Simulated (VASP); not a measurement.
# ErO (P-6m2) in VASP: further runs

Runs on ErO. Level: PBE. Tasks: single point, relaxation of cell and atoms.

Everything below comes from runs of VASP 6.6.1. Logs are shortened: lines on timing, memory, paths and dates and some standing lists are left out, and cuts for length are marked.

## (1) The cell of the first run

The structure is hexagonal, space group P-6m2 (No. 187). The conventional cell has a = 3.047 Å, b = 3.047 Å, c = 3.532 Å, α = 90.00°, β = 90.00°, γ = 120.00°. Within 3.3 Å of Er (site symmetry -6m2) lie 6 O at 2.49 Å and 6 Er at 3.05 Å. Within 3.3 Å of O (site symmetry -6m2) lie 6 Er at 2.49 Å and 6 O at 3.05 Å.

The cell was generated, and may not be a known phase.

## (2) Single point, PBE

File INCAR:

```
PREC = Accurate
ENCUT = 600
EDIFF = 1E-6
ISMEAR = 0
SIGMA = 0.1
LREAL = False
LASPH = True
NELM = 200
ALGO = Normal
ISIF = 2
LWAVE = False
LCHARG = True
GGA = PE
LELF = True
LVHAR = True
NBANDS = 14
GGA_COMPAT = False
LMAXMIX = 6
```

File KPOINTS:

```
Automatic mesh
0
Gamma
  6 6 6
```

File POSCAR:

```
ErO
1.0
    3.0468206900      0.0000000000      0.0000000000
   -1.5234103500      2.6386241200      0.0000000000
    0.0000000000      0.0000000000      3.5318210100
Er O
1 1
Direct
    0.0000000000      0.0000000000      0.0000000000
    0.3333333300      0.6666666700      0.5000000000
```

Potentials or basis: VASP PAW PBE potentials, release 64 (Er_3, O), 4f in core.

The run is started by

```
> cat potpaw_PBE.64/Er_3/POTCAR potpaw_PBE.64/O/POTCAR > POTCAR
> mpirun -np 1 vasp_std > vasp.out
```

OUTCAR:

```text
PREC = Accurate
   ENCUT = 600
   EDIFF = 1E-6
   ISMEAR = 0
   LREAL = False
   LASPH = True
   NELM = 200
   ISIF = 2
   GGA = PE

 ion  position               nearest neighbor table
   1  0.000  0.000  0.000-   2 2.49   2 2.49   2 2.49   2 2.49   2 2.49   2 2.49
   2  0.333  0.667  0.500-   1 2.49   1 2.49   1 2.49   1 2.49   1 2.49   1 2.49

  LATTYP: Found a hexagonal cell.
 ALAT       =     3.0468206900
 C/A-ratio  =     1.1591824296

  Lattice vectors:

 A1 = (   3.0468206900,   0.0000000000,   0.0000000000)
 A2 = (  -1.5234103500,   2.6386241200,   0.0000000000)
 A3 = (   0.0000000000,   0.0000000000,   3.5318210100)

Analysis of symmetry for initial positions (statically):
=====================================================================
 Subroutine PRICEL returns:
 Original cell was already a primitive cell.

 Routine SETGRP: Setting up the symmetry group for a
 hexagonal supercell.

 Subroutine GETGRP returns: Found 12 space group operations
 (whereof 12 operations were pure point group operations)
 out of a pool of 24 trial point group operations.

The static configuration has the point symmetry D_3h.

Analysis of symmetry for dynamics (positions and initial velocities):
=====================================================================
 Subroutine PRICEL returns:
 Original cell was already a primitive cell.

 Routine SETGRP: Setting up the symmetry group for a
 hexagonal supercell.

 Subroutine GETGRP returns: Found 12 space group operations
 (whereof 12 operations were pure point group operations)
 out of a pool of 24 trial point group operations.

The dynamic configuration has the point symmetry D_3h.

 Subroutine INISYM returns: Found 12 space group operations
 (whereof 12 operations are pure point group operations),
 and found     1 'primitive' translations

----------------------------------------------------------------------------------------

                                     Primitive cell

  volume of cell :      28.3938

  direct lattice vectors                    reciprocal lattice vectors
     3.046820690  0.000000000  0.000000000     0.328210979  0.189492697  0.000000000
    -1.523410350  2.638624120  0.000000000     0.000000000  0.378985393  0.000000000
     0.000000000  0.000000000  3.531821010     0.000000000  0.000000000  0.283140056

  length of vectors
     3.046820690  3.046820694  3.531821010     0.378985394  0.378985393  0.283140056

[... 88 lines left out ...]
   POTIM  = 0.5000    time-step for ionic-motion
   TEBEG  =    0.0;   TEEND  =   0.0 temperature during run
   PSTRESS=    0.0 pullay stress
   NELECT =      15.0000    total number of electrons
   NUPDOWN=      -1.0000    fix difference up-down
   EMIN   =  10.00;   EMAX   =-10.00  energy-range for DOS
   EFERMI =   0.00;   METHOD = LEGACY
   ISMEAR =     0;   SIGMA  =   0.10  broadening in eV -4-tet -1-fermi 0-gaus
   EFERMI_NEDOS =   21; number of points for ismear=-14 and -15
   IALGO  =     38    algorithm
   IMIX   =      4    mixing-type and parameters
     AMIX     =   0.40;   BMIX     =  1.00
     AMIX_MAG =   1.60;   BMIX_MAG =  1.00
  volume/ion in A,a.u.               =      14.20        95.81
  Fermi-wavevector in a.u.,A,eV,Ry     =   1.323420  2.500900 23.829779  1.751439
  Thomas-Fermi vector in A             =   2.453029
   LORBIT       =      0    0 simple, 1 ext, 2 COOP (PROOUT), +10 PAW based schemes
   GGA     = PE    functional components
   LHFCALC =     F    Hartree Fock is set to
   AEXX    =    0.0000 exact exchange contribution
   IVDW    =     0    specifies the selected vdW correction
   LEPSILON=     F    determine dielectric tensor
   LRPA    =     F    only Hartree local field effects (RPA)
 non-spin polarized calculation
 Gauss-broadening in eV      SIGMA  =   0.10
  energy-cutoff  :      600.00
  volume of cell :       28.39
 maximum number of plane-waves:       960
   NGX = 13   NGY = 13   NGZ = 15

 number of electron      15.0000003 magnetization

 Free energy of the ion-electron system (eV)
  ---------------------------------------------------
  ext. energy  EPLUGINS =         0.00000000
  ---------------------------------------------------
  free energy    TOTEN  =       -13.93437306 eV

  energy without entropy =      -13.92159037  energy(sigma->0) =      -13.92798172

 E-fermi :   5.1903     XC(G=0): -11.5038

 val. band max:        5.1064578075   @ k =   0.3333   0.1667   0.0000
 cond. band min:       5.1939164288   @ k =   0.1667   0.1667   0.0000
 fundamental gap:      0.0874586214
 Fermi energy:         5.1902884497

 k-point     1 :       0.0000    0.0000    0.0000
  band No.  band energies     occupation
      1     -19.3681      2.00000
      2     -18.8573      2.00000
      3     -18.8573      2.00000
      4     -13.8313      2.00000
      5       1.3260      2.00000
      6       2.0735      2.00000
      7       2.0735      2.00000
      8       2.5595      2.00000
      9       7.2592      0.00000
     10       8.5598      0.00000
     11       8.5598      0.00000
     12      11.9550      0.00000
     13      11.9550      0.00000
     14      17.3905      0.00000
[... 377 lines left out ...]
      1     -20.0936      2.00000
      2     -19.6037      2.00000
      3     -19.1110      2.00000
      4     -12.9989      2.00000
      5      -0.2448      2.00000
      6       0.5642      2.00000
      7       1.5179      2.00000
      8       5.0684      1.91534
      9       8.5411      0.00000
     10       9.9272      0.00000
     11      11.4320      0.00000
     12      12.1189      0.00000
     13      13.8706      0.00000
     14      16.3199      0.00000

 [... further k-points ...]

------------------------ aborting loop because EDIFF is reached ----------------------------------------

  FORCE on cell =-STRESS in cart. coord.  units (eV):
  Direction    XX          YY          ZZ          XY          YZ          ZX
  --------------------------------------------------------------------------------------
  -------------------------------------------------------------------------------------
  Total        2.6242043      2.6242043     -6.5260541     -0.0000000     -0.0000000     -0.0000000
  in kB      148.0761501    148.0761503   -368.2460888     -0.0000003     -0.0000000     -0.0000000
  external PRESSURE =     -24.0312628 kB  Pullay stress =       0.0000000 kB

 VOLUME and BASIS-vectors are now :
 -----------------------------------------------------------------------------
  energy-cutoff  :      600.00
  volume of cell :       28.39
      direct lattice vectors                 reciprocal lattice vectors
     3.046820690  0.000000000  0.000000000     0.328210979  0.189492697  0.000000000
    -1.523410350  2.638624120  0.000000000     0.000000000  0.378985393  0.000000000
     0.000000000  0.000000000  3.531821010     0.000000000  0.000000000  0.283140056

 POSITION                                       TOTAL-FORCE (eV/Angst)
 -----------------------------------------------------------------------------------
      0.00000      0.00000      0.00000         0.000000     -0.000000      0.000000
     -0.00000      1.75908      1.76591        -0.000000      0.000000      0.000000
 -----------------------------------------------------------------------------------
    total drift:                                0.000018     -0.000011     -0.000000

  FREE ENERGIE OF THE ION-ELECTRON SYSTEM (eV)
  ---------------------------------------------------
  free  energy   TOTEN  =       -13.9343730648 eV

  energy  without entropy=      -13.9215903713  energy(sigma->0) =      -13.92798172
```

stdout:

```text
POSCAR found type information on POSCAR ErO
 POSCAR found :  2 types and       2 ions
 scaLAPACK will be used
 LDA part: xc-table for (Slater+PW92), standard interpolation
 POSCAR, INCAR and KPOINTS ok, starting setup
 FFT: planning ... GRIDC
 FFT: planning ... GRID_SOFT
 FFT: planning ... GRID
 WAVECAR not read
 entering main loop
```

Wall time 13 s (1 thread of Intel Xeon Platinum 8259CL at 2.50GHz (Skylake/Cascade Lake), shared host); peak memory 0.15 GiB.

Results:

| Property | Result |
| --- | --- |
| Free energy | -13.9344 eV |
| Pressure | -2.4 GPa |
| Band gap on the k mesh | zero (an odd number of electrons rules out a gap without spin polarisation) |

Levels at points of the mesh, in eV from the Fermi level:
| k point | band 4 | band 5 | band 6 | band 7 | band 8 | band 9 | band 10 | band 11 |
| --- | --- | --- | --- | --- | --- | --- | --- | --- |
| (0.00, 0.00, 0.00) | -19.02 | -3.86 | -3.12 | -3.12 | -2.63 | 2.07 | 3.37 | 3.37 |
| (0.50, 0.00, 0.00) | -18.01 | -6.04 | -5.07 | -3.07 | -1.36 | 4.48 | 5.13 | 5.39 |
| (0.00, 0.00, 0.50) | -17.85 | -6.88 | -2.94 | -2.94 | 0.46 | 2.34 | 2.34 | 6.16 |
| (0.50, 0.00, 0.50) | -18.32 | -5.33 | -5.14 | -3.89 | 0.02 | 3.17 | 6.88 | 7.12 |

Caveat: the k points lie up to 0.40 Å⁻¹ apart, too coarse for converged energies and pressures of a metal; spin-orbit coupling is left out, which moves the levels of the heavy elements; the 4f electrons are frozen in the core, so they carry no moment and show no levels; an odd number of electrons without spin polarisation forces a metal; a magnetic or distorted state may lie lower; the run has no spin polarisation.

## (3) Single point, PBE

This run uses another cell than the first one, of 13.85 Å³/atom.

File INCAR:

```
  PREC = Accurate
  ENCUT = 600
  EDIFF = 1E-6
  ISMEAR = 0
  SIGMA = 0.1
  LREAL = False
  LASPH = True
  NELM = 200
  ALGO = Normal
  ISIF = 2
  LWAVE = False
  LCHARG = False
  GGA = PE
  NBANDS = 14
  GGA_COMPAT = False
  LMAXMIX = 6
```

File KPOINTS:

```
regular mesh
0
Gamma
  24 24 16
```

File POSCAR:

```
ErO
1.0
    3.2169957447      0.0000000030      0.0000000000
   -1.6084978750      2.7860000372      0.0000000000
    0.0000000000      0.0000000000      3.0895233513
Er O
1 1
Direct
    0.0000000000      0.0000000000      0.0000000000
    0.3333333333      0.6666666667      0.5000000000
```

Potentials or basis: VASP PAW PBE potentials, release 64 (Er_3, O), 4f in core.

The run is started by

```
> cat potpaw_PBE.64/Er_3/POTCAR potpaw_PBE.64/O/POTCAR > POTCAR
> mpirun -np 1 vasp_std > vasp.out
```

It took 4.5 min on 1 thread of Intel Xeon Platinum 8259CL at 2.50GHz (Skylake/Cascade Lake), shared host; peak memory 0.38 GiB.

The run converged. Its results:

```yaml
Free_energy: -14.5064 eV
Pressure: 0.9 GPa
Band_gap_on_the_k_mesh: zero (an odd number of electrons rules out a gap without spin polarisation)
```

Stress tensor (GPa, compression positive):
```
0.88 0.00 0.00
0.00 0.88 0.00
0.00 0.00 0.96
```

Levels at points of the mesh, in eV from the Fermi level:
```csv
k point,band 3,band 4,band 5,band 6,band 7,band 8,band 9,band 10,band 11,band 12
"(0.00, 0.00, 0.00)",-24.62,-20.34,-5.16,-5.16,-4.48,-2.16,-0.17,3.65,3.65,6.41
"(0.50, 0.00, 0.00)",-24.47,-19.21,-7.26,-5.45,-4.69,-1.37,3.19,5.35,5.44,5.96
"(0.00, 0.00, 0.50)",-24.51,-18.80,-7.87,-4.92,-4.92,1.64,2.05,2.05,4.23,4.23
"(0.50, 0.00, 0.50)",-24.75,-19.71,-6.54,-6.11,-5.84,0.51,2.80,6.27,7.32,8.19
```

Caveat: spin-orbit coupling is left out, which moves the levels of the heavy elements; the 4f electrons are frozen in the core, so they carry no moment and show no levels; an odd number of electrons without spin polarisation forces a metal; a magnetic or distorted state may lie lower; the run has no spin polarisation. With open d or f shells a metallic result of PBE can be an artefact of self-interaction; +U or a hybrid may open a gap.

## (4) Relaxation of cell and atoms, PBE

File INCAR:

```
  ALGO = Normal
  EDIFF = 1E-7
  EDIFFG = -0.01
  ENCUT = 600
  GGA = PE
  GGA_COMPAT = F
  IBRION = 2
  ISIF = 3
  ISMEAR = 0
  LASPH = T
  LCHARG = F
  LMAXMIX = 6
  LREAL = F
  LWAVE = F
  NELM = 200
  NELMIN = 4
  NSW = 100
  PREC = Accurate
  SIGMA = 0.1
```

File KPOINTS:

```
k-points
0
Gamma
  24 24 16
```

File POSCAR:

```
ErO
1.0
    3.0468206900      0.0000000000      0.0000000000
   -1.5234103500      2.6386241200      0.0000000000
    0.0000000000      0.0000000000      3.5318210100
Er O
1 1
Direct
    0.0000000000      0.0000000000      0.0000000000
    0.3333333300      0.6666666700      0.5000000000
```

The run is started by

```
> cat potpaw_PBE.64/Er_3/POTCAR potpaw_PBE.64/O/POTCAR > POTCAR
> mpirun -np 1 vasp_std > vasp.out
```

Run time: 8.6 min. Hardware: 1 thread of Intel Xeon Platinum 8259CL at 2.50GHz (Skylake/Cascade Lake), shared host; peak memory 0.37 GiB.

The run converged. Its results:

```
Free energy                           : -14.5082 eV
Relaxed volume                        : 13.94 Å³/atom
Relaxed cell                          : a = 3.223 Å, b = 3.223 Å, c = 3.098 Å, α = 90.00°, β = 90.00°, γ = 120.00°
Space group after relaxing (to 0.1 Å) : P-6m2 (No. 187)
Energy gained by relaxing             : 265.8 meV/atom
Ionic steps                           : 6
Pressure after relaxing               : 0.0 GPa
Band gap on the k mesh                : zero (an odd number of electrons rules out a gap without spin polarisation)
```

Stress tensor (GPa, compression positive):
```
 0.10  0.00  0.00
 0.00  0.10  0.00
 0.00  0.00 -0.09
```

Step by step:
```csv
step,energy change (eV),largest force (eV/Å),pressure (GPa),volume (Å³)
1,0.0000,0.0000,-2.61,28.39
2,-0.4911,0.0000,5.47,26.97
3,-0.5269,0.0000,2.75,27.34
4,-0.5300,0.0000,-1.62,28.23
5,-0.5317,0.0000,-0.02,27.89
6,-0.5317,0.0000,0.04,27.88
```

Final structure:
```cif
data_structure
_symmetry_space_group_name_H-M 'P 1'
_symmetry_Int_Tables_number 1
_cell_length_a 3.2233
_cell_length_b 3.2233
_cell_length_c 3.0984
_cell_angle_alpha 90.000
_cell_angle_beta 90.000
_cell_angle_gamma 120.000
_cell_volume 27.88
loop_
_atom_site_label
_atom_site_type_symbol
_atom_site_fract_x
_atom_site_fract_y
_atom_site_fract_z
_atom_site_occupancy
Er1 Er 0.00000 0.00000 0.00000 1
O1 O 0.33333 0.66667 0.50000 1
```

Levels at points of the mesh, in eV from the Fermi level:
```
           k point  band 4  band 5  band 6  band 7  band 8  band 9  band 10  band 11
(0.00, 0.00, 0.00)  -20.30   -5.12   -5.12   -4.46   -2.16   -0.18     3.63     3.63
(0.50, 0.00, 0.00)  -19.19   -7.23   -5.42   -4.66   -1.35    3.17     5.31     5.40
(0.00, 0.00, 0.50)  -18.80   -7.83   -4.89   -4.89    1.62    2.05     2.05     4.22
(0.50, 0.00, 0.50)  -19.67   -6.50   -6.08   -5.80    0.49    2.78     6.23     7.28
```

Caveat: spin-orbit coupling is left out, which moves the levels of the heavy elements; the 4f electrons are frozen in the core, so they carry no moment and show no levels; an odd number of electrons without spin polarisation forces a metal; a magnetic or distorted state may lie lower; the run has no spin polarisation. Spin polarisation is off, so any magnetic state and its effect on volume and gap are missing.

## (5) The runs side by side

```tsv
task	cell	k mesh	gap on the mesh (eV)	pressure (GPa)
single point	a = 3.047, b = 3.047, c = 3.532 Å, angles 90.0, 90.0, 120.0°, 2 atoms	6 × 6 × 6	none	-2.4
single point	a = 3.217, b = 3.217, c = 3.090 Å, angles 90.0, 90.0, 120.0°, 2 atoms	24 × 24 × 16	none	0.9
relaxation of cell and atoms	relaxed from a = 3.047, b = 3.047, c = 3.532 Å, angles 90.0, 90.0, 120.0°, 2 atoms	24 × 24 × 16	none	0.0
```

Alike in all rows: level PBE; potentials or basis VASP PAW PBE potentials, release 64 (Er_3, O), 4f in core; no spin polarisation; cutoff (eV) 600; smearing gaussian 0.1 eV.

Caveats: some runs use coarse meshes; spin-orbit coupling is left out, which moves the levels of the heavy elements; the 4f electrons are frozen in the core, so they carry no moment and show no levels; an odd number of electrons without spin polarisation forces a metal; a magnetic or distorted state may lie lower; the run has no spin polarisation.

Absolute energies hang on the potentials; compare differences alone.

The gap in the log of VASP goes by the Fermi energy; the results here count the filled bands.